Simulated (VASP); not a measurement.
# CoSi (Pm-3m) in VASP: single point with PBE

Aim: the single point of CoSi with PBE.

All numbers are computed with VASP 6.6.1; they aren't measurements. Logs are shortened: lines on timing, memory, paths and dates and some standing lists are left out, and cuts for length are marked.

## 1. The cell of the first run

Symmetry: Pm-3m, No. 221, cubic system. Conventional cell: a = 2.781 Å, b = 2.781 Å, c = 2.781 Å, α = 90.00°, β = 90.00°, γ = 90.00°. Co (site symmetry m-3m) has 8 Si at 2.41 Å and 6 Co at 2.78 Å within 3.2 Å. Within 3.2 Å of Si (site symmetry m-3m) lie 8 Co at 2.41 Å and 6 Si at 2.78 Å.

## 2. Single point, PBE, collinear spin, ferromagnetic start

File INCAR:

```
ALGO     = Normal         # electronic algorithm
EDIFF    = 1E-6           # SCF threshold, eV
ENCUT    = 600            # plane-wave cutoff, eV
GGA      = PE             # functional
GGA_COMPAT= False        
ISIF     = 2              # what is computed and relaxed
ISMEAR   = -1             # smearing method
ISPIN    = 2              # spin polarisation
LASPH    = True           # aspherical terms in the spheres
LCHARG   = True           # write CHGCAR
LELF     = True           # ELF
LMAXMIX  = 4              # l up to which the mixer works
LORBIT   = 11             # projections on sites
LREAL    = False          # projectors in reciprocal space
LVHAR    = True         
LWAVE    = False          # write WAVECAR
MAGMOM   = 0.6 0.6 0 0    # initial moments
NBANDS   = 25             # bands
NELM     = 200            # most SCF steps
PREC     = Accurate       # precision mode
SIGMA    = 0.03           # smearing width, eV
```

File KPOINTS:

```
k-points
0
Gamma
  13 13 13
```

File POSCAR:

```
CoSi
1.0
    2.7813340000      2.7813340000      0.0000000000
    2.7813340000      0.0000000000      2.7813340000
    2.7813340000      0.0000000000     -2.7813340000
Co Si
2 2
Direct
    0.0000000000      0.0000000000      0.0000000000
    0.0000000000      0.5000000000      0.5000000000
    0.5000000000      0.2500000000      0.7500000000
    0.5000000000      0.7500000000      0.2500000000
```

Potentials or basis: VASP PAW PBE potentials, release 64 (Co, Si).

On the command line:

```bash
$ cat potpaw_PBE.64/Co/POTCAR potpaw_PBE.64/Si/POTCAR > POTCAR
$ mpirun -np 1 vasp_std > vasp.out
```

OUTCAR:

```text
EDIFF = 1E-6
   ENCUT = 600
   GGA = PE
   ISIF = 2
   ISMEAR = -1
   ISPIN = 2
   LASPH = True
   LORBIT = 11
   LREAL = False
   NELM = 200
   PREC = Accurate

 ion  position               nearest neighbor table
   1  0.000  0.000  0.000-   3 2.41   4 2.41   4 2.41   3 2.41   4 2.41   3 2.41   3 2.41   4 2.41
                             2 2.78   2 2.78   2 2.78   2 2.78   2 2.78   2 2.78
   2  0.000  0.500  0.500-   3 2.41   4 2.41   3 2.41   4 2.41   3 2.41   4 2.41   3 2.41   4 2.41
                             1 2.78   1 2.78   1 2.78   1 2.78   1 2.78   1 2.78
   3  0.500  0.250  0.750-   1 2.41   2 2.41   1 2.41   2 2.41   1 2.41   2 2.41   1 2.41   2 2.41
                             4 2.78   4 2.78   4 2.78   4 2.78   4 2.78   4 2.78
   4  0.500  0.750  0.250-   1 2.41   2 2.41   2 2.41   1 2.41   2 2.41   1 2.41   1 2.41   2 2.41
                             3 2.78   3 2.78   3 2.78   3 2.78   3 2.78   3 2.78

  LATTYP: Found a face centered cubic cell.
 ALAT       =     5.5626680000

  Lattice vectors:

 A1 = (   2.7813340000,   2.7813340000,   0.0000000000)
 A2 = (   2.7813340000,   0.0000000000,  -2.7813340000)
 A3 = (   0.0000000000,   2.7813340000,  -2.7813340000)

Analysis of symmetry for initial positions (statically):
=====================================================================
 Subroutine PRICEL returns following result:

  LATTYP: Found a simple cubic cell.
 ALAT       =     2.7813340000

  Lattice vectors:

 A1 = (   0.0000000000,   2.7813340000,   0.0000000000)
 A2 = (   0.0000000000,   0.0000000000,   2.7813340000)
 A3 = (   2.7813340000,   0.0000000000,   0.0000000000)

   2 primitive cells build up your supercell.

 Routine SETGRP: Setting up the symmetry group for a
 face centered cubic supercell.

 Subroutine GETGRP returns: Found 48 space group operations
 (whereof 48 operations were pure point group operations)
 out of a pool of 48 trial point group operations.

The static configuration has the point symmetry O_h .

Analysis of symmetry for dynamics (positions and initial velocities):
=====================================================================
 Subroutine PRICEL returns following result:

  LATTYP: Found a simple cubic cell.
 ALAT       =     2.7813340000

  Lattice vectors:

 A1 = (   0.0000000000,   2.7813340000,   0.0000000000)
 A2 = (   0.0000000000,   0.0000000000,   2.7813340000)
 A3 = (   2.7813340000,   0.0000000000,   0.0000000000)

   2 primitive cells build up your supercell.

 Routine SETGRP: Setting up the symmetry group for a
 face centered cubic supercell.

 Subroutine GETGRP returns: Found 48 space group operations
 (whereof 48 operations were pure point group operations)
 out of a pool of 48 trial point group operations.

The dynamic configuration has the point symmetry O_h .

Analysis of structural, dynamic, and magnetic symmetry:
=====================================================================
 Subroutine PRICEL returns following result:

  LATTYP: Found a simple cubic cell.
 ALAT       =     2.7813340000

  Lattice vectors:

 A1 = (   0.0000000000,   2.7813340000,   0.0000000000)
 A2 = (   0.0000000000,   0.0000000000,   2.7813340000)
 A3 = (   2.7813340000,   0.0000000000,   0.0000000000)

   2 primitive cells build up your supercell.

 Routine SETGRP: Setting up the symmetry group for a
 face centered cubic supercell.

 Subroutine GETGRP returns: Found 48 space group operations
 (whereof 48 operations were pure point group operations)
 out of a pool of 48 trial point group operations.

The overall configuration has the point symmetry O_h .

 Subroutine INISYM returns: Found 48 space group operations
 (whereof 48 operations are pure point group operations),
 and found     2 'primitive' translations

----------------------------------------------------------------------------------------

                                     Primitive cell

  volume of cell :      21.5159

  direct lattice vectors                    reciprocal lattice vectors
     0.000000000  2.781334000  0.000000000     0.000000000  0.359539703  0.000000000
     0.000000000  0.000000000  2.781334000     0.000000000  0.000000000  0.359539703
     2.781334000  0.000000000  0.000000000     0.359539703  0.000000000  0.000000000

  length of vectors
     2.781334000  2.781334000  2.781334000     0.359539703  0.359539703  0.359539703

  position of ions in fractional coordinates (direct lattice)
     0.000000000  0.000000000  0.000000000
     0.500000000  0.500000000  0.500000000

  ion indices of the primitive-cell ions
   primitive index   ion index
                 1           1
                 2           3

----------------------------------------------------------------------------------------

 KPOINTS: k-points

Automatic generation of k-mesh.
 Grid dimensions read from file:
 generate k-points for:   13   13   13

 Generating k-lattice:

  Cartesian coordinates                     Fractional coordinates (reciprocal lattice)
     0.000000000  0.027656900  0.000000000     0.076923077  0.000000000  0.000000000
     0.013828450 -0.013828450  0.013828450     0.000000000  0.076923077  0.000000000
     0.013828450 -0.013828450 -0.013828450     0.000000000  0.000000000  0.076923077

  Length of vectors
     0.027656900  0.023951578  0.023951578

  Shift w.r.t. Gamma in fractional coordinates (k-lattice)
     0.000000000  0.000000000  0.000000000

 Subroutine IBZKPT returns following result:
 ===========================================

 Found     84 irreducible k-points:

 Following reciprocal coordinates:
            Coordinates               Weight
  0.000000  0.000000  0.000000      1.000000
  0.076923  0.000000  0.000000      6.000000
  0.153846  0.000000  0.000000      6.000000
  0.230769  0.000000  0.000000      6.000000
  0.307692  0.000000  0.000000      6.000000
  0.384615  0.000000  0.000000      6.000000
[... 16 lines left out ...]
  0.076923  0.230769  0.000000     24.000000
  0.307692  0.230769  0.000000     24.000000
 [... further k-points ...]
   k-points           NKPTS =     84   k-points in BZ     NKDIM =     84   number of bands    NBANDS=     25
   number of dos      NEDOS =    301   number of ions     NIONS =      4
   total plane-waves  NPLWV =  32768
   dimension x,y,z NGX =    32 NGY =   32 NGZ =   32
   dimension x,y,z NGXF=    64 NGYF=   64 NGZF=   64
   ions per type =               2   2
   NGX,Y,Z   is equivalent  to a cutoff of  13.52, 13.52, 13.52 a.u.
   NGXF,Y,Z  is equivalent  to a cutoff of  27.05, 27.05, 27.05 a.u.
 SYSTEM =  unknown system
   PREC   = accura    normal or accurate (medium, high low for compatibility)
   ISTART =      0    job   : 0-new  1-cont  2-samecut
   ICHARG =      2    charge: 1-file 2-atom 10-const
   ISPIN  =      2    spin polarized calculation?
   LNONCOLLINEAR =      F non collinear calculations
   LSORBIT =      F    spin-orbit coupling
   LASPH  =      T    aspherical Exc in radial PAW
   ENCUT  =  600.0 eV  44.10 Ry    6.64 a.u.   7.86  7.86  7.86*2*pi/ulx,y,z
   NELM   =    200;   NELMIN=  2; NELMDL= -5     # of ELM steps
   EDIFF  = 0.1E-05   stopping-criterion for ELM
   LREAL  =      F    real-space projection
   EDIFFG = 0.1E-04   stopping-criterion for IOM
   NSW    =      0    number of steps for IOM
   IBRION =     -1    ionic relax: 0-MD 1-quasi-New 2-CG
   NFREE  =      0    steps in history (QN), initial steepest desc. (CG)
   ISIF   =      2    stress and relaxation
   ISYM   =      2    0-nonsym 1-usesym 2-fastsym
   POTIM  = 0.5000    time-step for ionic-motion
   TEBEG  =    0.0;   TEEND  =   0.0 temperature during run
   PSTRESS=    0.0 pullay stress
   NELECT =      26.0000    total number of electrons
   NUPDOWN=      -1.0000    fix difference up-down
   EMIN   =  10.00;   EMAX   =-10.00  energy-range for DOS
   EFERMI =   0.00;   METHOD = LEGACY
   ISMEAR =    -1;   SIGMA  =   0.03  broadening in eV -4-tet -1-fermi 0-gaus
   EFERMI_NEDOS =   21; number of points for ismear=-14 and -15
   IALGO  =     38    algorithm
   IMIX   =      4    mixing-type and parameters
     AMIX     =   0.40;   BMIX     =  1.00
     AMIX_MAG =   1.60;   BMIX_MAG =  1.00
  volume/ion in A,a.u.               =      10.76        72.60
  Fermi-wavevector in a.u.,A,eV,Ry     =   1.384000  2.615381 26.061367  1.915456
  Thomas-Fermi vector in A             =   2.508545
   LORBIT       =     11    0 simple, 1 ext, 2 COOP (PROOUT), +10 PAW based schemes
   GGA     = PE    functional components
   LHFCALC =     F    Hartree Fock is set to
   AEXX    =    0.0000 exact exchange contribution
   IVDW    =     0    specifies the selected vdW correction
   LEPSILON=     F    determine dielectric tensor
   LRPA    =     F    only Hartree local field effects (RPA)
 spin polarized calculation
  energy-cutoff  :      600.00
  volume of cell :       43.03
 maximum number of plane-waves:      1459
   NGX = 15   NGY = 15   NGZ = 15

 number of electron      25.9999994 magnetization       1.2511410

 Free energy of the ion-electron system (eV)
  ---------------------------------------------------
  ext. energy  EPLUGINS =         0.00000000
  ---------------------------------------------------
  free energy    TOTEN  =       -26.56716429 eV

  energy without entropy =      -26.55484753  energy(sigma->0) =      -26.56100591

 E-fermi :  12.8841     XC(G=0): -12.9431

 val. band max:       12.8787058063   @ k =   0.3077   0.1538   0.0000
 cond. band min:      12.8900111904   @ k =   0.1538   0.0769   0.0000
 fundamental gap:      0.0113053841
 Fermi energy:        12.8841486303

 spin component 1

 k-point     1 :       0.0000    0.0000    0.0000
  band No.  band energies     occupation
      1      -1.4134      1.00000
      2       6.8565      1.00000
      3       6.8565      1.00000
      4       6.8565      1.00000
      5       8.6463      1.00000
      6       8.6463      1.00000
[... 17 lines left out ...]
     24      22.1279      0.00000
     25      24.8342      0.00000
[... 621 lines left out ...]
      3       7.3333      1.00000
      4       7.4077      1.00000
      5       8.3235      1.00000
      6       8.7491      1.00000
[... 17 lines left out ...]
     24      26.5250      0.00000
     25      26.6097      0.00000

 [... further k-points ...]

 spin component 2

 k-point     1 :       0.0000    0.0000    0.0000
  band No.  band energies     occupation
      1      -1.3919      1.00000
      2       7.0171      1.00000
      3       7.0171      1.00000
      4       7.0171      1.00000
      5       9.3166      1.00000
      6       9.3166      1.00000
[... 17 lines left out ...]
     24      22.3287      0.00000
     25      24.9665      0.00000
[... 621 lines left out ...]
      3       7.4809      1.00000
      4       7.5746      1.00000
      5       8.7568      1.00000
      6       9.3290      1.00000
[... 17 lines left out ...]
     24      26.6091      0.00000
     25      26.7768      0.00000

 [... further k-points ...]

------------------------ aborting loop because EDIFF is reached ----------------------------------------

  FORCE on cell =-STRESS in cart. coord.  units (eV):
  Direction    XX          YY          ZZ          XY          YZ          ZX
  --------------------------------------------------------------------------------------
  -------------------------------------------------------------------------------------
  Total        0.2452924      0.2452924      0.2452924      0.0000000      0.0000000      0.0000000
  in kB        9.1328263      9.1328263      9.1328263      0.0000000      0.0000000      0.0000000
  external PRESSURE =       9.1328263 kB  Pullay stress =       0.0000000 kB

 VOLUME and BASIS-vectors are now :
 -----------------------------------------------------------------------------
  energy-cutoff  :      600.00
  volume of cell :       43.03
      direct lattice vectors                 reciprocal lattice vectors
     2.781334000  2.781334000  0.000000000     0.000000000  0.359539703  0.000000000
     2.781334000  0.000000000  2.781334000     0.179769851 -0.179769851  0.179769851
     2.781334000  0.000000000 -2.781334000     0.179769851 -0.179769851 -0.179769851

 POSITION                                       TOTAL-FORCE (eV/Angst)
 -----------------------------------------------------------------------------------
      0.00000      0.00000      0.00000        -0.000000     -0.000000      0.000000
      2.78133      0.00000      0.00000        -0.000000      0.000000      0.000000
      4.17200      1.39067     -1.39067         0.000000      0.000000     -0.000000
      4.17200      1.39067      1.39067        -0.000000     -0.000000     -0.000000
 -----------------------------------------------------------------------------------
    total drift:                               -0.000000     -0.000000     -0.000000

  FREE ENERGIE OF THE ION-ELECTRON SYSTEM (eV)
  ---------------------------------------------------
  free  energy   TOTEN  =       -26.5671642942 eV

  energy  without entropy=      -26.5548475282  energy(sigma->0) =      -26.56100591

 total charge

# of ion       s       p       d       tot
------------------------------------------
    1        0.438   0.593   7.571   8.602
    2        0.438   0.593   7.571   8.602
    3        0.713   0.863   0.000   1.576
    4        0.713   0.863   0.000   1.576
--------------------------------------------------
tot          2.303   2.913  15.141  20.357

 magnetization (x)

# of ion       s       p       d       tot
------------------------------------------
    1        0.008   0.003   0.607   0.619
    2        0.008   0.003   0.607   0.619
    3        0.004   0.014   0.000   0.019
    4        0.004   0.014   0.000   0.019
--------------------------------------------------
tot          0.025   0.034   1.215   1.274
```

Wall time 3.9 min (1 thread of Oxide Virtual Turin-like, shared host); peak memory 0.28 GiB.

Results:

```
Free energy                                           : -26.5672 eV
Pressure                                              : 0.9 GPa
Net moment                                            : 1.25 μB per cell
Site moments                                          : Co +0.62; Si +0.02 μB
Valence electrons inside the program's atomic spheres : Co 8.60; Si 1.58
```
